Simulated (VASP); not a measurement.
Input of a VASP 6.6.1 run:

File INCAR:

```
ALGO = Fast
EDIFF = 1E-6
ENCUT = 520
GGA = PE
ISIF = 2
ISMEAR = 0
IVDW = 12
LASPH = T
LCHARG = F
LREAL = F
LWAVE = F
NBANDS = 19
NELM = 100
PREC = Accurate
SIGMA = 0.15
```

KPOINTS

```
k-points
0
Gamma
  18 18 10
```

The input POSCAR:

```
Hg
1.0
    3.3936917454      0.0000000000      0.0000000000
   -1.6968458727      2.9390232641      0.0000000000
    0.0000000000      0.0000000000      5.5704056309
Hg
2
Direct
    0.6666666667      0.3333333333      0.7500000000
    0.3333333333      0.6666666667      0.2500000000
```

Potentials or basis: VASP PAW PBE potentials, release 64 (Hg).

Launch:

```console
$ cat potpaw_PBE.64/Hg/POTCAR > POTCAR
$ mpirun -np 1 vasp_std > vasp.out
```

(1) Estimate the dispersion energy per atom.

(2) What does it give for the pressure?

Answers

(1) -0.377 eV.

(2) -0.8 GPa.

Run time: the PBE+D3(BJ) single point behind this (2 atoms in its input) took 4.6 min (wall time) on one MPI rank of Intel Xeon 8259CL. The host was shared with other jobs.
